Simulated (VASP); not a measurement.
# C (P6/mmm) in VASP: a series of runs

Runs on C. Level: r2SCAN. Tasks: single point, relaxation of cell and atoms.

All numbers are computed with VASP 6.6.1; they aren't measurements. Logs are shortened: lines on timing, memory, paths and dates and some standing lists are left out, and cuts for length are marked.

## (1) The cell of the first run

It takes space group P6/mmm (No. 191, hexagonal). The conventional cell has a = 3.417 Å, b = 3.417 Å, c = 1.276 Å, α = 90.00°, β = 90.00°, γ = 120.00°. Within 1.7 Å of C (site symmetry 6/mmm) lie 2 C at 1.28 Å.

## (2) Single point, r2SCAN

POSCAR reads:

```
C
1.0
    3.4170282122      0.0000000000      0.0000000000
   -1.7085141061      2.9592332372      0.0000000000
    0.0000000000      0.0000000000      1.2758841250
C
1
Direct
    0.0000000000      0.0000000000      0.0000000000
```

INCAR.step1 reads:

```
SYSTEM = C
  ALGO = Normal
  EDIFF = 1E-5
  ENCUT = 660
  GGA = PE
  GGA_COMPAT = .FALSE.
  ISMEAR = 0
  LASPH = .TRUE.
  LCHARG = .FALSE.
  LREAL = .FALSE.
  LWAVE = .TRUE.
  NBANDS = 8
  NELM = 120
  PREC = Accurate
  SIGMA = 0.02
```

INCAR.step2 reads:

```
SYSTEM = C
  ALGO = Normal
  EDIFF = 1E-6
  ENCUT = 660
  GGA_COMPAT = .FALSE.
  ISIF = 2
  ISMEAR = 0
  ISTART = 1
  LASPH = .TRUE.
  LCHARG = .FALSE.
  LMIXTAU = .TRUE.
  LREAL = .FALSE.
  LWAVE = .FALSE.
  METAGGA = R2SCAN
  NBANDS = 8
  NELM = 120
  PREC = Accurate
  SIGMA = 0.02
```

KPOINTS reads:

```
k-points
0
G
  9 9 20
  0 0 0
```

Potentials or basis: VASP PAW PBE potentials, release 64 (C).

On the command line:

```bash
> cat potpaw_PBE.64/C/POTCAR > POTCAR
> cp INCAR.step1 INCAR
> mpirun -np 1 vasp_std > vasp.out
> cp INCAR.step2 INCAR
> mpirun -np 1 vasp_std > vasp.out
```

OUTCAR:

```text
SYSTEM = C
   EDIFF = 1E-6
   ENCUT = 660
   ISIF = 2
   ISMEAR = 0
   ISTART = 1
   LASPH = .TRUE.
   LREAL = .FALSE.
   METAGGA = R2SCAN
   NELM = 120
   PREC = Accurate

 ion  position               nearest neighbor table
   1  0.000  0.000  0.000-

  LATTYP: Found a hexagonal cell.
 ALAT       =     3.4170282122
 C/A-ratio  =     0.3733899885

  Lattice vectors:

 A1 = (   3.4170282122,   0.0000000000,   0.0000000000)
 A2 = (  -1.7085141061,   2.9592332372,   0.0000000000)
 A3 = (   0.0000000000,   0.0000000000,   1.2758841250)

Analysis of symmetry for initial positions (statically):
=====================================================================
 Subroutine PRICEL returns:
 Original cell was already a primitive cell.

 Routine SETGRP: Setting up the symmetry group for a
 hexagonal supercell.

 Subroutine GETGRP returns: Found 24 space group operations
 (whereof 24 operations were pure point group operations)
 out of a pool of 24 trial point group operations.

The static configuration has the point symmetry D_6h.

Analysis of symmetry for dynamics (positions and initial velocities):
=====================================================================
 Subroutine PRICEL returns:
 Original cell was already a primitive cell.

 Routine SETGRP: Setting up the symmetry group for a
 hexagonal supercell.

 Subroutine GETGRP returns: Found 24 space group operations
 (whereof 24 operations were pure point group operations)
 out of a pool of 24 trial point group operations.

The dynamic configuration has the point symmetry D_6h.

 Subroutine INISYM returns: Found 24 space group operations
 (whereof 24 operations are pure point group operations),
 and found     1 'primitive' translations

----------------------------------------------------------------------------------------

                                     Primitive cell

  volume of cell :      12.9015

  direct lattice vectors                    reciprocal lattice vectors
     3.417028212  0.000000000  0.000000000     0.292651959  0.168962687  0.000000000
    -1.708514106  2.959233237  0.000000000     0.000000000  0.337925375  0.000000000
     0.000000000  0.000000000  1.275884125     0.000000000  0.000000000  0.783770235

  length of vectors
     3.417028212  3.417028212  1.275884125     0.337925375  0.337925375  0.783770235

  position of ions in fractional coordinates (direct lattice)
     0.000000000  0.000000000  0.000000000

  ion indices of the primitive-cell ions
   primitive index   ion index
                 1           1

----------------------------------------------------------------------------------------

 KPOINTS: k-points

Automatic generation of k-mesh.
 Grid dimensions read from file:
 generate k-points for:    9    9   20

 Generating k-lattice:

  Cartesian coordinates                     Fractional coordinates (reciprocal lattice)
     0.032516884  0.018773632  0.000000000     0.111111111 -0.000000000  0.000000000
     0.000000000  0.037547264  0.000000000     0.000000000  0.111111111  0.000000000
     0.000000000  0.000000000  0.039188512     0.000000000  0.000000000  0.050000000

  Length of vectors
     0.037547264  0.037547264  0.039188512

  Shift w.r.t. Gamma in fractional coordinates (k-lattice)
     0.000000000  0.000000000  0.000000000

 Subroutine IBZKPT returns following result:
 ===========================================

 Found    132 irreducible k-points:

 Following reciprocal coordinates:
            Coordinates               Weight
  0.000000  0.000000  0.000000      1.000000
  0.111111  0.000000  0.000000      6.000000
  0.222222  0.000000  0.000000      6.000000
  0.333333  0.000000  0.000000      6.000000
  0.444444  0.000000  0.000000      6.000000
  0.111111  0.111111  0.000000      6.000000
[... 16 lines left out ...]
  0.333333  0.222222  0.050000     24.000000
  0.333333  0.333333  0.050000      4.000000
 [... further k-points ...]
   k-points           NKPTS =    132   k-points in BZ     NKDIM =    132   number of bands    NBANDS=      8
   number of dos      NEDOS =    301   number of ions     NIONS =      1
   total plane-waves  NPLWV =  10800
   dimension x,y,z NGX =    30 NGY =   30 NGZ =   12
   dimension x,y,z NGXF=    60 NGYF=   60 NGZF=   24
   ions per type =               1
   NGX,Y,Z   is equivalent  to a cutoff of  14.60, 14.60, 15.64 a.u.
   NGXF,Y,Z  is equivalent  to a cutoff of  29.19, 29.19, 31.27 a.u.
 SYSTEM =  C
   PREC   = accura    normal or accurate (medium, high low for compatibility)
   ISTART =      1    job   : 0-new  1-cont  2-samecut
   ICHARG =      0    charge: 1-file 2-atom 10-const
   ISPIN  =      1    spin polarized calculation?
   LNONCOLLINEAR =      F non collinear calculations
   LSORBIT =      F    spin-orbit coupling
   LASPH  =      T    aspherical Exc in radial PAW
   ENCUT  =  660.0 eV  48.51 Ry    6.96 a.u.   7.16  7.16  2.67*2*pi/ulx,y,z
   NELM   =    120;   NELMIN=  2; NELMDL=  0     # of ELM steps
   EDIFF  = 0.1E-05   stopping-criterion for ELM
   LREAL  =      F    real-space projection
   EDIFFG = 0.1E-04   stopping-criterion for IOM
   NSW    =      0    number of steps for IOM
   IBRION =     -1    ionic relax: 0-MD 1-quasi-New 2-CG
   NFREE  =      0    steps in history (QN), initial steepest desc. (CG)
   ISIF   =      2    stress and relaxation
   ISYM   =      2    0-nonsym 1-usesym 2-fastsym
   POTIM  = 0.5000    time-step for ionic-motion
   TEBEG  =    0.0;   TEEND  =   0.0 temperature during run
   PSTRESS=    0.0 pullay stress
   NELECT =       4.0000    total number of electrons
   NUPDOWN=      -1.0000    fix difference up-down
   EMIN   =  10.00;   EMAX   =-10.00  energy-range for DOS
   EFERMI =   0.00;   METHOD = LEGACY
   ISMEAR =     0;   SIGMA  =   0.02  broadening in eV -4-tet -1-fermi 0-gaus
   EFERMI_NEDOS =   21; number of points for ismear=-14 and -15
   IALGO  =     38    algorithm
   IMIX   =      4    mixing-type and parameters
     AMIX     =   0.40;   BMIX     =  1.00
     AMIX_MAG =   1.60;   BMIX_MAG =  1.00
  volume/ion in A,a.u.               =      12.90        87.06
  Fermi-wavevector in a.u.,A,eV,Ry     =   1.108022  2.093859 16.704055  1.227713
  Thomas-Fermi vector in A             =   2.244544
   LORBIT       =      0    0 simple, 1 ext, 2 COOP (PROOUT), +10 PAW based schemes
   METAGGA = R2SCAN    functional components
   LHFCALC =     F    Hartree Fock is set to
   AEXX    =    0.0000 exact exchange contribution
   IVDW    =     0    specifies the selected vdW correction
   LEPSILON=     F    determine dielectric tensor
   LRPA    =     F    only Hartree local field effects (RPA)
 non-spin polarized calculation
 Gauss-broadening in eV      SIGMA  =   0.02
  energy-cutoff  :      660.00
  volume of cell :       12.90
 maximum number of plane-waves:       509
 NGX is ok and might be reduce to    30

 number of electron       4.0000001 magnetization

 Free energy of the ion-electron system (eV)
  ---------------------------------------------------
  ext. energy  EPLUGINS =         0.00000000
  ---------------------------------------------------
  free energy    TOTEN  =        -8.91334723 eV

  energy without entropy =       -8.91329374  energy(sigma->0) =       -8.91332049

 E-fermi :   0.9298     XC(G=0):  -9.2539

 val. band max:        0.9159974735   @ k =   0.2222   0.0000   0.2500
 cond. band min:       1.1227318300   @ k =   0.1111   0.1111   0.2500
 fundamental gap:      0.2067343565
 Fermi energy:         0.9298108118

 k-point     1 :       0.0000    0.0000    0.0000
  band No.  band energies     occupation
      1     -16.9195      2.00000
      2      -3.7844      2.00000
      3      -3.7844      2.00000
      4       6.5387      0.00000
      5      14.4574      0.00000
      6      14.4574      0.00000
      7      17.6593      0.00000
      8      32.9010      0.00000

 k-point     2 :       0.1111    0.0000    0.0000
  band No.  band energies     occupation
      1     -16.8667      2.00000
      2      -4.0694      2.00000
      3      -3.8392      2.00000
      4       7.0013      0.00000
      5      13.2593      0.00000
      6      14.8794      0.00000
      7      19.5108      0.00000
      8      31.2902      0.00000

 k-point     3 :       0.2222    0.0000    0.0000
  band No.  band energies     occupation
      1     -16.7282      2.00000
      2      -4.7295      2.00000
      3      -3.9738      2.00000
      4       8.0762      0.00000
      5      11.9104      0.00000
      6      16.1052      0.00000
      7      22.8833      0.00000
      8      28.2003      0.00000

 k-point     4 :       0.3333    0.0000    0.0000
  band No.  band energies     occupation
      1     -16.5618      2.00000
      2      -5.4077      2.00000
      3      -4.1206      2.00000
      4       8.8161      0.00000
      5      11.7278      0.00000
      6      18.0238      0.00000
      7      24.8215      0.00000
      8      27.1218      0.00000

 k-point     5 :       0.4444    0.0000    0.0000
  band No.  band energies     occupation
      1     -16.4472      2.00000
      2      -5.8221      2.00000
      3      -4.2132      2.00000
      4       8.7930      0.00000
      5      12.5222      0.00000
      6      20.3795      0.00000
      7      22.9321      0.00000
      8      24.0672      0.00000
[... 177 lines left out ...]
 k-point    22 :       0.2222    0.2222    0.0500
  band No.  band energies     occupation
      1     -16.3474      2.00000
      2      -5.1980      2.00000
      3      -4.2928      2.00000
      4      10.4074      0.00000
      5      11.0570      0.00000
      6      18.7734      0.00000
      7      23.4625      0.00000
      8      28.2322      0.00000

 k-point    23 :       0.3333    0.2222    0.0500
  band No.  band energies     occupation
      1     -16.2601      2.00000
      2      -5.3466      2.00000
      3      -4.5735      2.00000
      4      10.5684      0.00000
      5      11.8990      0.00000
      6      18.4267      0.00000
      7      23.9925      0.00000
      8      26.5712      0.00000

 k-point    24 :       0.3333    0.3333    0.0500
  band No.  band energies     occupation
      1     -16.2298      2.00000
      2      -5.0474      2.00000
      3      -5.0474      2.00000
      4      11.5310      0.00000
      5      11.5310      0.00000
      6      17.4699      0.00000
      7      25.7805      0.00000
      8      25.7805      0.00000

 [... further k-points ...]

------------------------ aborting loop because EDIFF is reached ----------------------------------------

  FORCE on cell =-STRESS in cart. coord.  units (eV):
  Direction    XX          YY          ZZ          XY          YZ          ZX
  --------------------------------------------------------------------------------------
  -------------------------------------------------------------------------------------
  Total       -0.0256497     -0.0256497     -0.0323974     -0.0000000      0.0000000      0.0000000
  in kB       -3.1853212     -3.1853212     -4.0232889     -0.0000000      0.0000000      0.0000000
  external PRESSURE =      -3.4646438 kB  Pullay stress =       0.0000000 kB

 VOLUME and BASIS-vectors are now :
 -----------------------------------------------------------------------------
  energy-cutoff  :      660.00
  volume of cell :       12.90
      direct lattice vectors                 reciprocal lattice vectors
     3.417028212  0.000000000  0.000000000     0.292651959  0.168962687  0.000000000
    -1.708514106  2.959233237  0.000000000     0.000000000  0.337925375  0.000000000
     0.000000000  0.000000000  1.275884125     0.000000000  0.000000000  0.783770235

 POSITION                                       TOTAL-FORCE (eV/Angst)
 -----------------------------------------------------------------------------------
      0.00000      0.00000      0.00000         0.000000      0.000000      0.000000
 -----------------------------------------------------------------------------------
    total drift:                               -0.000000      0.000000     -0.000000

  FREE ENERGIE OF THE ION-ELECTRON SYSTEM (eV)
  ---------------------------------------------------
  free  energy   TOTEN  =        -8.9133472342 eV

  energy  without entropy=       -8.9132937430  energy(sigma->0) =       -8.91332049
```

It took 51 s on 1 thread of Intel Xeon 8481C, shared host; peak memory 0.13 GiB.

What came out:

```
Free energy            : -8.9133 eV
Pressure               : -0.3 GPa
Band gap on the k mesh : zero (bands 2 and 3 overlap by 16.04 eV)
```

Levels at points of the mesh, in eV from the Fermi level:
```csv
k point,band 1,band 2,band 3,band 4,band 5,band 6,band 7
"(0.00, 0.00, 0.00)",-17.85,-4.71,-4.71,5.61,13.53,13.53,16.73
"(0.00, 0.00, 0.50)",-9.66,8.53,12.59,12.59,25.42,26.74,26.74
```

Caveat: the PAW data sets were made with another functional, which shifts forces and pressure a little.

## (3) Relaxation of cell and atoms, r2SCAN

This run uses another cell than the first one, of 16.09 Å³/atom.

POSCAR reads:

```
C
1.0
    3.8192111821      0.0000000000      0.0000000000
   -1.9096055911      3.3075339061      0.0000000000
    0.0000000000      0.0000000000      1.2735949920
C
1
Direct
    0.0000000000      0.0000000000      0.0000000000
```

INCAR.step1 reads:

```
SYSTEM = C
PREC = Accurate
ENCUT = 660
ISMEAR = 0
SIGMA = 0.02
LREAL = .False.
LASPH = .True.
NELM = 120
GGA = PE
ALGO = Normal
EDIFF = 1E-5
LWAVE = .True.
LCHARG = .False.
GGA_COMPAT = .False.
IBRION = 2
ISIF = 3
EDIFFG = -0.005
NELMIN = 4
NSW = 100
```

INCAR.step2 reads:

```
SYSTEM = C
PREC = Accurate
ENCUT = 660
EDIFF = 1E-7
ISMEAR = 0
SIGMA = 0.02
LREAL = .False.
LASPH = .True.
NELM = 120
ALGO = Normal
ISIF = 3
LWAVE = .False.
LCHARG = .False.
METAGGA = R2SCAN
LMIXTAU = .True.
IBRION = 2
NSW = 100
EDIFFG = -0.01
ISTART = 1
GGA_COMPAT = .False.
NELMIN = 4
```

KPOINTS reads:

```
Automatic mesh
0
Gamma
  9 9 20
  0 0 0
```

Potentials or basis: VASP PAW PBE potentials, release 64 (C).

On the command line:

```bash
> cat potpaw_PBE.64/C/POTCAR > POTCAR
> cp INCAR.step1 INCAR
> mpirun -np 1 vasp_std > vasp.out
> cp INCAR.step2 INCAR
> mpirun -np 1 vasp_std > vasp.out
```

OUTCAR:

```text
SYSTEM = C
   PREC = Accurate
   ENCUT = 660
   EDIFF = 1E-7
   ISMEAR = 0
   LREAL = .False.
   LASPH = .True.
   NELM = 120
   ISIF = 3
   METAGGA = R2SCAN
   IBRION = 2
   NSW = 100
   EDIFFG = -0.01
   ISTART = 1
   NELMIN = 4

 ion  position               nearest neighbor table
   1  0.000  0.000  0.000-

  LATTYP: Found a hexagonal cell.
 ALAT       =     3.8192111821
 C/A-ratio  =     0.3334706910

  Lattice vectors:

 A1 = (   3.8192111821,   0.0000000000,   0.0000000000)
 A2 = (  -1.9096055911,   3.3075339061,   0.0000000000)
 A3 = (   0.0000000000,   0.0000000000,   1.2735949920)

Analysis of symmetry for initial positions (statically):
=====================================================================
 Subroutine PRICEL returns:
 Original cell was already a primitive cell.

[... 490 lines left out ...]
      4       8.9060      0.00000
      5       8.9060      0.00000
      6      13.5944      0.00000

 [... further k-points ...]

[... ionic steps 4 to 12 ...]

--------------------------------------- Ionic step       13  -------------------------------------------

 number of electron       4.0000001 magnetization

------------------------ aborting loop because EDIFF is reached ----------------------------------------
[... 65 lines left out ...]
--------------------------------------- Ionic step       15  -------------------------------------------

 number of electron       4.0000001 magnetization

 Free energy of the ion-electron system (eV)
  ---------------------------------------------------
  ext. energy  EPLUGINS =         0.00000000
  ---------------------------------------------------
  free energy    TOTEN  =        -8.91837247 eV

  energy without entropy =       -8.91831914  energy(sigma->0) =       -8.91834581

 E-fermi :   0.9837     XC(G=0):  -9.2997

 val. band max:        0.9698660466   @ k =   0.2222   0.0000   0.2500
 cond. band min:       1.1812881261   @ k =   0.1111   0.1111   0.2500
 fundamental gap:      0.2114220795
 Fermi energy:         0.9836585827

 k-point     1 :       0.0000    0.0000    0.0000
  band No.  band energies     occupation
      1     -16.8798      2.00000
      2      -3.7120      2.00000
      3      -3.7120      2.00000
      4       6.6422      0.00000
      5      14.5772      0.00000
      6      14.5772      0.00000
[... 235 lines left out ...]
  FREE ENERGIE OF THE ION-ELECTRON SYSTEM (eV)
  ---------------------------------------------------
  free  energy   TOTEN  =        -8.9183724716 eV

  energy  without entropy=       -8.9183191402  energy(sigma->0) =       -8.91834581

 reached required accuracy - stopping structural energy minimisation
```

OSZICAR.step1:

```text
N       E                     dE             d eps       ncg     rms          rms(c)
DAV:   1     0.291514050806E+01    0.29151E+01   -0.25401E+03  1596   0.723E+02
DAV:   2    -0.880134346330E+01   -0.11716E+02   -0.10939E+02  2142   0.864E+01
DAV:   3    -0.907611053574E+01   -0.27477E+00   -0.27238E+00  1860   0.144E+01
[... 95 lines left out ...]
       N       E                     dE             d eps       ncg     rms          rms(c)
DAV:   1    -0.823616662674E+01   -0.44246E-05   -0.10785E-04  1590   0.810E-02    0.101E-02
DAV:   2    -0.823616309400E+01    0.35327E-05   -0.58203E-06   792   0.167E-02    0.487E-03
DAV:   3    -0.823616218088E+01    0.91312E-06   -0.48128E-06   864   0.154E-02    0.963E-04
DAV:   4    -0.823616218085E+01    0.29047E-10   -0.15340E-07   792   0.434E-03
  15 F= -.82361622E+01 E0= -.82361340E+01  d E =-.767752E-05
```

It took 6.5 min on 1 thread of Intel Xeon (Emerald Rapids), shared host; peak memory 0.14 GiB.

Results:

| Quantity | Value |
| --- | --- |
| Free energy | -8.9184 eV |
| Relaxed volume | 12.79 Å³/atom |
| Relaxed cell | a = 3.403 Å, b = 3.403 Å, c = 1.275 Å, α = 90.00°, β = 90.00°, γ = 120.00° |
| Space group after relaxing (to 0.1 Å) | P6/mmm (No. 191) |
| Energy gained by relaxing | 30.0 meV/atom |
| Ionic steps | 15 |
| Pressure after relaxing | 0.0 GPa |
| Band gap on the k mesh | zero (bands 2 and 3 overlap by 16.09 eV) |

Step by step:
| step | energy change (eV) | largest force (eV/Å) | pressure (GPa) | volume (Å³) |
| --- | --- | --- | --- | --- |
| 1 | 0.0000 | 0.0000 | -0.28 | 16.09 |
| 2 | 0.0059 | 0.0000 | -6.50 | 16.02 |
| 3 | -0.0012 | 0.0000 | -2.14 | 16.07 |
| 4 | -0.0051 | 0.0000 | -2.18 | 15.75 |
| 5 | -0.0161 | 0.0000 | -2.23 | 14.80 |
| 6 | -0.0293 | 0.0000 | -1.76 | 12.99 |
| 7 | 0.0248 | 0.0000 | 16.95 | 12.30 |
| 8 | -0.0299 | 0.0000 | -0.16 | 12.92 |
| 9 | -0.0299 | 0.0000 | -0.10 | 12.92 |
| 10 | -0.0299 | 0.0000 | -0.06 | 12.92 |
| 11 | -0.0300 | 0.0000 | -0.01 | 12.88 |
| 12 | -0.0300 | 0.0000 | 0.07 | 12.82 |
| 13 | -0.0300 | 0.0000 | 0.11 | 12.79 |
| 14 | -0.0297 | 0.0000 | -1.20 | 12.81 |
| 15 | -0.0300 | 0.0000 | 0.01 | 12.79 |

Final structure:
```yaml
crystal:
  lattice:
    - [3.40288, 0.00000, 0.00000]
    - [-1.70144, 2.94698, 0.00000]
    - [0.00000, 0.00000, 1.27543]
  atoms:
    - { symbol: C, position: [0.00000, 0.00000, 0.00000] }
```

Levels at points of the mesh, in eV from the Fermi level:
```tsv
k point	band 1	band 2	band 3	band 4	band 5
(0.00, 0.00, 0.00)	-17.86	-4.70	-4.70	5.66	13.59
(0.00, 0.00, 0.50)	-9.67	8.53	12.61	12.61	25.43
```

Caveat: the volume moved by over 15 % at a fixed basis, so the end points are rough; the PAW data sets were made with another functional, which shifts forces and pressure a little.

The gap in the log of VASP goes by the Fermi energy; the results here count the filled bands.